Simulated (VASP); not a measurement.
# RuBrCl4 (P-43m) in VASP: further runs

The runs below take RuBrCl4 through relaxation of cell and atoms, single point, with PBE.

Everything below comes from runs of VASP 6.6.1. Logs are shortened: lines on timing, memory, paths and dates and some standing lists are left out, and cuts for length are marked.

## (1) The cell of the first run

It takes space group P-43m (No. 215, cubic). The conventional cell has a = 5.968 Å, b = 5.968 Å, c = 5.968 Å, α = 90.00°, β = 90.00°, γ = 90.00°. Ru (site symmetry -43m) has 4 Cl at 2.18 Å within 2.9 Å. Br (site symmetry -43m) has 4 Cl at 2.99 Å within 3.9 Å. Within 3.0 Å of Cl (site symmetry 3m) lie 1 Ru at 2.18 Å and 1 Br at 2.99 Å.

The cell was generated, and may not be a known phase.

## (2) Relaxation of cell and atoms, PBE

The input, INCAR:

```
SYSTEM = RuBrCl4
PREC = Accurate ; ENCUT = 600
EDIFF = 1E-7 ; ISMEAR = 0
SIGMA = 0.1 ; LREAL = .False.
LASPH = .True. ; NELM = 60
ALGO = Normal ; ISIF = 3
LWAVE = .False. ; LCHARG = .False.
GGA = PE ; IBRION = 2
NSW = 100 ; EDIFFG = -0.01
```

The input, KPOINTS:

```
regular mesh
0
Gamma
  6 6 6
  0 0 0
```

The input, POSCAR:

```
RuBrCl4
1.0
    5.9681175525      0.0000000000      0.0000000000
    0.0000000000      5.9681175525      0.0000000000
    0.0000000000      0.0000000000      5.9681175525
Ru Br Cl
1 1 4
Direct
    0.0000000000      0.0000000000      0.0000000000
    0.5000000000      0.5000000000      0.5000000000
    0.2111962263      0.2111962263      0.2111962263
    0.2111962263      0.7888037737      0.7888037737
    0.7888037737      0.7888037737      0.2111962263
    0.7888037737      0.2111962263      0.7888037737
```

Potentials or basis: VASP PAW PBE potentials, release 64 (Ru_pv, Br, Cl).

Command:

```console
$ cat potpaw_PBE.64/Ru_pv/POTCAR potpaw_PBE.64/Br/POTCAR potpaw_PBE.64/Cl/POTCAR > POTCAR
$ mpirun -np 1 vasp_std > vasp.out
```

OUTCAR:

```text
SYSTEM = RuBrCl4
   PREC = Accurate
   ENCUT = 600
   EDIFF = 1E-7
   ISMEAR = 0
   LREAL = .False.
   LASPH = .True.
   NELM = 60
   ISIF = 3
   GGA = PE
   IBRION = 2
   NSW = 100
   EDIFFG = -0.01

 ion  position               nearest neighbor table
   1  0.000  0.000  0.000-   3 2.18   4 2.18   5 2.18   6 2.18
   2  0.500  0.500  0.500-
   3  0.211  0.211  0.211-   1 2.18
   4  0.211  0.789  0.789-   1 2.18
   5  0.789  0.789  0.211-   1 2.18
   6  0.789  0.211  0.789-   1 2.18

  LATTYP: Found a simple cubic cell.
 ALAT       =     5.9681175525

  Lattice vectors:

 A1 = (   5.9681175525,   0.0000000000,   0.0000000000)
 A2 = (   0.0000000000,   5.9681175525,   0.0000000000)
 A3 = (   0.0000000000,   0.0000000000,   5.9681175525)

Analysis of symmetry for initial positions (statically):
=====================================================================
 Subroutine PRICEL returns:
 Original cell was already a primitive cell.

 Routine SETGRP: Setting up the symmetry group for a
 simple cubic supercell.

 Subroutine GETGRP returns: Found 24 space group operations
 (whereof 24 operations were pure point group operations)
 out of a pool of 48 trial point group operations.

The static configuration has the point symmetry T_d .

Analysis of symmetry for dynamics (positions and initial velocities):
=====================================================================
 Subroutine PRICEL returns:
 Original cell was already a primitive cell.

 Routine SETGRP: Setting up the symmetry group for a
 simple cubic supercell.

 Subroutine GETGRP returns: Found 24 space group operations
 (whereof 24 operations were pure point group operations)
 out of a pool of 48 trial point group operations.

The dynamic configuration has the point symmetry T_d .

 Subroutine INISYM returns: Found 24 space group operations
 (whereof 24 operations are pure point group operations),
 and found     1 'primitive' translations

----------------------------------------------------------------------------------------

                                     Primitive cell

  volume of cell :     212.5750

  direct lattice vectors                    reciprocal lattice vectors
     5.968117552  0.000000000  0.000000000     0.167557021  0.000000000  0.000000000
     0.000000000  5.968117552  0.000000000     0.000000000  0.167557021  0.000000000
     0.000000000  0.000000000  5.968117552     0.000000000  0.000000000  0.167557021

  length of vectors
     5.968117552  5.968117552  5.968117552     0.167557021  0.167557021  0.167557021

  position of ions in fractional coordinates (direct lattice)
     0.000000000  0.000000000  0.000000000
     0.500000000  0.500000000  0.500000000
     0.211196226  0.211196226  0.211196226
     0.211196226  0.788803774  0.788803774
     0.788803774  0.788803774  0.211196226
     0.788803774  0.211196226  0.788803774

  ion indices of the primitive-cell ions
   primitive index   ion index
                 1           1
                 2           2
                 3           3
                 4           4
                 5           5
                 6           6

----------------------------------------------------------------------------------------

 KPOINTS: regular mesh

Automatic generation of k-mesh.
 Grid dimensions read from file:
 generate k-points for:    6    6    6

 Generating k-lattice:

  Cartesian coordinates                     Fractional coordinates (reciprocal lattice)
     0.027926170  0.000000000  0.000000000     0.166666667  0.000000000  0.000000000
     0.000000000  0.027926170  0.000000000     0.000000000  0.166666667  0.000000000
     0.000000000  0.000000000  0.027926170     0.000000000  0.000000000  0.166666667

  Length of vectors
     0.027926170  0.027926170  0.027926170

  Shift w.r.t. Gamma in fractional coordinates (k-lattice)
     0.000000000  0.000000000  0.000000000

 Subroutine IBZKPT returns following result:
 ===========================================

 Found     20 irreducible k-points:

 Following reciprocal coordinates:
            Coordinates               Weight
  0.000000  0.000000  0.000000      1.000000
  0.166667  0.000000  0.000000      6.000000
  0.333333  0.000000  0.000000      6.000000
  0.500000  0.000000  0.000000      3.000000
  0.166667  0.166667  0.000000     12.000000
  0.333333  0.166667  0.000000     24.000000
[... 12 lines left out ...]
  0.500000  0.500000  0.333333      6.000000
  0.500000  0.500000  0.500000      1.000000
   k-points           NKPTS =     20   k-points in BZ     NKDIM =     20   number of bands    NBANDS=     29
   number of dos      NEDOS =    301   number of ions     NIONS =      6
   total plane-waves  NPLWV = 110592
   dimension x,y,z NGX =    48 NGY =   48 NGZ =   48
   dimension x,y,z NGXF=    96 NGYF=   96 NGZF=   96
   ions per type =               1   1   4
   NGX,Y,Z   is equivalent  to a cutoff of  13.37, 13.37, 13.37 a.u.
   NGXF,Y,Z  is equivalent  to a cutoff of  26.74, 26.74, 26.74 a.u.
 SYSTEM =  RuBrCl4
   PREC   = accura    normal or accurate (medium, high low for compatibility)
   ISTART =      0    job   : 0-new  1-cont  2-samecut
   ICHARG =      2    charge: 1-file 2-atom 10-const
   ISPIN  =      1    spin polarized calculation?
   LNONCOLLINEAR =      F non collinear calculations
   LSORBIT =      F    spin-orbit coupling
   LASPH  =      T    aspherical Exc in radial PAW
   ENCUT  =  600.0 eV  44.10 Ry    6.64 a.u.  11.92 11.92 11.92*2*pi/ulx,y,z
   NELM   =     60;   NELMIN=  2; NELMDL= -5     # of ELM steps
   EDIFF  = 0.1E-06   stopping-criterion for ELM
   LREAL  =      F    real-space projection
   EDIFFG = -.1E-01   stopping-criterion for IOM
   NSW    =    100    number of steps for IOM
   IBRION =      2    ionic relax: 0-MD 1-quasi-New 2-CG
   NFREE  =      1    steps in history (QN), initial steepest desc. (CG)
   ISIF   =      3    stress and relaxation
   ISYM   =      2    0-nonsym 1-usesym 2-fastsym
   POTIM  = 0.5000    time-step for ionic-motion
   TEBEG  =    0.0;   TEEND  =   0.0 temperature during run
   PSTRESS=    0.0 pullay stress
   NELECT =      49.0000    total number of electrons
   NUPDOWN=      -1.0000    fix difference up-down
   EMIN   =  10.00;   EMAX   =-10.00  energy-range for DOS
   EFERMI =   0.00;   METHOD = LEGACY
   ISMEAR =     0;   SIGMA  =   0.10  broadening in eV -4-tet -1-fermi 0-gaus
   EFERMI_NEDOS =   21; number of points for ismear=-14 and -15
   IALGO  =     38    algorithm
   IMIX   =      4    mixing-type and parameters
     AMIX     =   0.40;   BMIX     =  1.00
     AMIX_MAG =   1.60;   BMIX_MAG =  1.00
  volume/ion in A,a.u.               =      35.43       239.09
  Fermi-wavevector in a.u.,A,eV,Ry     =   1.003774  1.896859 13.708730  1.007563
  Thomas-Fermi vector in A             =   2.136348
   LORBIT       =      0    0 simple, 1 ext, 2 COOP (PROOUT), +10 PAW based schemes
   GGA     = PE    functional components
   LHFCALC =     F    Hartree Fock is set to
   AEXX    =    0.0000 exact exchange contribution
   IVDW    =     0    specifies the selected vdW correction
   LEPSILON=     F    determine dielectric tensor
   LRPA    =     F    only Hartree local field effects (RPA)
 conjugate gradient relaxation of ions
 non-spin polarized calculation
 Gauss-broadening in eV      SIGMA  =   0.10
  energy-cutoff  :      600.00
  volume of cell :      212.57
 maximum number of plane-waves:      7123
 NGX is ok and might be reduce to    48

--------------------------------------- Ionic step        1  -------------------------------------------

 number of electron      48.9999988 magnetization

 Free energy of the ion-electron system (eV)
  ---------------------------------------------------
  ext. energy  EPLUGINS =         0.00000000
  ---------------------------------------------------
  free energy    TOTEN  =       -19.33755035 eV

  energy without entropy =      -19.26880747  energy(sigma->0) =      -19.30317891

------------------------ aborting loop because EDIFF is reached ----------------------------------------

  FORCE on cell =-STRESS in cart. coord.  units (eV):
  Direction    XX          YY          ZZ          XY          YZ          ZX
  --------------------------------------------------------------------------------------
  -------------------------------------------------------------------------------------
  Total        0.1716472      0.1716472      0.1716472      0.0000000      0.0000000      0.0000000
  in kB        1.2937045      1.2937045      1.2937045      0.0000000      0.0000000      0.0000000
  external PRESSURE =       1.2937045 kB  Pullay stress =       0.0000000 kB

 VOLUME and BASIS-vectors are now :
 -----------------------------------------------------------------------------
  energy-cutoff  :      600.00
  volume of cell :      212.57
      direct lattice vectors                 reciprocal lattice vectors
     5.968117552  0.000000000  0.000000000     0.167557021  0.000000000  0.000000000
     0.000000000  5.968117552  0.000000000     0.000000000  0.167557021  0.000000000
     0.000000000  0.000000000  5.968117552     0.000000000  0.000000000  0.167557021

 POSITION                                       TOTAL-FORCE (eV/Angst)
 -----------------------------------------------------------------------------------
      0.00000      0.00000      0.00000         0.000000     -0.000000      0.000000
      2.98406      2.98406      2.98406         0.000000     -0.000000      0.000000
      1.26044      1.26044      1.26044        -0.015406     -0.015406     -0.015406
      1.26044      4.70767      4.70767        -0.015406      0.015406      0.015406
      4.70767      4.70767      1.26044         0.015406      0.015406     -0.015406
      4.70767      1.26044      4.70767         0.015406     -0.015406      0.015406
 -----------------------------------------------------------------------------------
    total drift:                               -0.000000     -0.000000      0.000000
[... 190 lines left out ...]
 POSITION                                       TOTAL-FORCE (eV/Angst)
 -----------------------------------------------------------------------------------
      0.00000      0.00000      0.00000        -0.000000      0.000000      0.000000
      3.00237      3.00237      3.00237         0.000000      0.000000      0.000000
      1.25889      1.25889      1.25889         0.027437      0.027437      0.027437
      1.25889      4.74584      4.74584         0.027437     -0.027437     -0.027437
      4.74584      4.74584      1.25889        -0.027437     -0.027437      0.027437
      4.74584      1.25889      4.74584        -0.027437      0.027437     -0.027437
 -----------------------------------------------------------------------------------
    total drift:                               -0.000000     -0.000000      0.000000

  FREE ENERGIE OF THE ION-ELECTRON SYSTEM (eV)
  ---------------------------------------------------
  free  energy   TOTEN  =       -19.3389352436 eV

  energy  without entropy=      -19.2697851316  energy(sigma->0) =      -19.30436019

--------------------------------------- Ionic step        7  -------------------------------------------

 number of electron      48.9999984 magnetization

 Free energy of the ion-electron system (eV)
  ---------------------------------------------------
  ext. energy  EPLUGINS =         0.00000000
  ---------------------------------------------------
  free energy    TOTEN  =       -19.33930900 eV

  energy without entropy =      -19.27019655  energy(sigma->0) =      -19.30475278

 E-fermi :  -0.6898     XC(G=0):  -7.0371

 val. band max:       -0.6901788643   @ k =   0.5000   0.5000   0.3333
 cond. band min:      -0.6880176995   @ k =   0.5000   0.3333   0.3333
 fundamental gap:      0.0021611648
 Fermi energy:        -0.6897937828

 k-point     1 :       0.0000    0.0000    0.0000
  band No.  band energies     occupation
      1     -44.0382      2.00000
      2     -44.0382      2.00000
      3     -44.0382      2.00000
      4     -15.9913      2.00000
      5     -15.6110      2.00000
      6     -15.6110      2.00000
[... 21 lines left out ...]
     28       0.4047      0.00000
     29       4.1041      0.00000
[... 619 lines left out ...]
 VOLUME and BASIS-vectors are now :
 -----------------------------------------------------------------------------
  energy-cutoff  :      600.00
  volume of cell :      215.66
      direct lattice vectors                 reciprocal lattice vectors
     5.996889130 -0.000000000  0.000000000     0.166753125 -0.000000000  0.000000000
     0.000000000  5.996889130  0.000000000     0.000000000  0.166753125 -0.000000000
    -0.000000000  0.000000000  5.996889130    -0.000000000 -0.000000000  0.166753125

 POSITION                                       TOTAL-FORCE (eV/Angst)
 -----------------------------------------------------------------------------------
      0.00000      0.00000      0.00000         0.000000     -0.000000     -0.000000
      2.99844      2.99844      2.99844         0.000000     -0.000000     -0.000000
      1.26028      1.26028      1.26028        -0.000341     -0.000341     -0.000341
      1.26028      4.73661      4.73661        -0.000341      0.000341      0.000341
      4.73661      4.73661      1.26028         0.000341      0.000341     -0.000341
      4.73661      1.26028      4.73661         0.000341     -0.000341      0.000341
 -----------------------------------------------------------------------------------
    total drift:                               -0.000000     -0.000000      0.000000

  FREE ENERGIE OF THE ION-ELECTRON SYSTEM (eV)
  ---------------------------------------------------
  free  energy   TOTEN  =       -19.3393090050 eV

  energy  without entropy=      -19.2701965517  energy(sigma->0) =      -19.30475278

 reached required accuracy - stopping structural energy minimisation
```

It took 5.8 min on 1 thread of Intel Xeon 6975P-C (Granite Rapids), shared host; peak memory 0.43 GiB.

Results:

* Free energy: -19.3393 eV
* Relaxed volume: 35.94 Å³/atom
* Relaxed cell: a = 5.997 Å, b = 5.997 Å, c = 5.997 Å, α = 90.00°, β = 90.00°, γ = 90.00°
* Space group after relaxing (to 0.1 Å): P-43m (No. 215)
* Energy gained by relaxing: 0.3 meV/atom
* Ionic steps: 7
* Pressure after relaxing: 0.0 GPa
* Band gap on the k mesh: zero (an odd number of electrons rules out a gap without spin polarisation)

The path:
```csv
step,energy change (eV),largest force (eV/Å),pressure (GPa),volume (Å³)
1,0.0000,0.0267,0.13,212.57
2,-0.0006,0.0515,0.03,213.46
3,-0.0008,0.0761,-0.07,214.34
4,-0.0012,0.0609,-0.06,214.61
5,-0.0017,0.0249,-0.03,215.24
6,-0.0014,0.0475,0.04,216.51
7,-0.0018,0.0006,0.00,215.66
```

Final structure:
```cif
data_structure
_symmetry_space_group_name_H-M 'P 1'
_symmetry_Int_Tables_number 1
_cell_length_a 5.9969
_cell_length_b 5.9969
_cell_length_c 5.9969
_cell_angle_alpha 90.000
_cell_angle_beta 90.000
_cell_angle_gamma 90.000
_cell_volume 215.66
loop_
_atom_site_label
_atom_site_type_symbol
_atom_site_fract_x
_atom_site_fract_y
_atom_site_fract_z
_atom_site_occupancy
Ru1 Ru 0.00000 0.00000 0.00000 1
Br1 Br 0.50000 0.50000 0.50000 1
Cl1 Cl 0.21015 0.21015 0.21015 1
Cl2 Cl 0.21015 0.78985 0.78985 1
Cl3 Cl 0.78985 0.78985 0.21015 1
Cl4 Cl 0.78985 0.21015 0.78985 1
```

Levels at points of the mesh, in eV from the Fermi level:
```
           k point  band 23  band 24  band 25  band 26  band 27  band 28
(0.00, 0.00, 0.00)    -0.58    -0.31    -0.31     1.09     1.09     1.09
(0.50, 0.00, 0.00)    -0.75    -0.20     0.06     0.96     1.39     1.39
(0.50, 0.50, 0.00)    -0.64     0.00     0.02     0.96     1.35     1.35
(0.50, 0.50, 0.50)    -0.55     0.02     0.02     1.12     1.12     1.12
```

Caveat: an odd number of electrons without spin polarisation forces a metal; a magnetic or distorted state may lie lower.

## (3) Single point, PBE, collinear spin, ferromagnetic start

The input, INCAR:

```
SYSTEM = RuBrCl4
ALGO = Normal ; EDIFF = 1E-7
ENCUT = 520 ; GGA = PE
ISIF = 2 ; ISMEAR = 0
ISPIN = 2 ; LASPH = .True.
LCHARG = .True. ; LELF = .True.
LMAXMIX = 4 ; LORBIT = 11
LREAL = .False. ; LVHAR = .True.
LWAVE = .False. ; MAGMOM = 1 0 0 0 0 0
NBANDS = 38 ; NELM = 150
PREC = Accurate ; SIGMA = 0.1
```

The input, KPOINTS:

```
k-points
0
Gamma
  4 4 4
  0 0 0
```

POSCAR is that of step 2.

Potentials or basis: VASP PAW PBE potentials, release 64 (Ru_pv, Br, Cl).

Command:

```console
$ cat potpaw_PBE.64/Ru_pv/POTCAR potpaw_PBE.64/Br/POTCAR potpaw_PBE.64/Cl/POTCAR > POTCAR
$ mpirun -np 1 vasp_std > vasp.out
```

It took 1.9 min on 1 thread of Intel Xeon 6975P-C (Granite Rapids), shared host; peak memory 0.46 GiB.

The run converged. Its results:

| Quantity | Value |
| --- | --- |
| Free energy | -19.3996 eV |
| Pressure | 0.2 GPa |
| Largest force | 0.004 eV/Å |
| Band gap on the k mesh | zero (filled and empty bands overlap) |
| Net moment | 1.00 μB per cell |
| Site moments | Ru +0.65; Br -0.03; Cl +0.06 μB |
| Valence electrons inside the program's atomic spheres | Ru 12.57; Br 4.76; Cl 5.03 |

Forces in eV/Å, atoms in the order of the input:
```
Ru   0.000  0.000  0.000
Br   0.000  0.000  0.000
Cl   0.002  0.002  0.002
Cl   0.002 -0.002 -0.002
Cl  -0.002 -0.002  0.002
Cl  -0.002  0.002 -0.002
```

Levels at points of the mesh, in eV from the Fermi level:
Spin up:
| k point | band 22 | band 23 | band 24 | band 25 | band 26 | band 27 | band 28 | band 29 |
| --- | --- | --- | --- | --- | --- | --- | --- | --- |
| (0.00, 0.00, 0.00) | -0.74 | -0.74 | -0.71 | -0.71 | 0.85 | 0.85 | 0.85 | 4.64 |
| (0.50, 0.00, 0.00) | -0.98 | -0.98 | -0.60 | -0.23 | 0.70 | 1.17 | 1.17 | 6.04 |
| (0.50, 0.50, 0.00) | -0.99 | -0.87 | -0.38 | -0.27 | 0.69 | 1.13 | 1.13 | 6.57 |
| (0.50, 0.50, 0.50) | -0.72 | -0.72 | -0.36 | -0.36 | 0.88 | 0.88 | 0.88 | 7.24 |
Spin down:
| k point | band 22 | band 23 | band 24 | band 25 | band 26 | band 27 |
| --- | --- | --- | --- | --- | --- | --- |
| (0.00, 0.00, 0.00) | -0.72 | -0.72 | -0.23 | -0.23 | 1.04 | 1.04 |
| (0.50, 0.00, 0.00) | -0.94 | -0.86 | -0.11 | 0.10 | 0.92 | 1.34 |
| (0.50, 0.50, 0.00) | -0.94 | -0.75 | 0.07 | 0.08 | 0.91 | 1.30 |
| (0.50, 0.50, 0.50) | -0.69 | -0.69 | 0.09 | 0.09 | 1.06 | 1.06 |
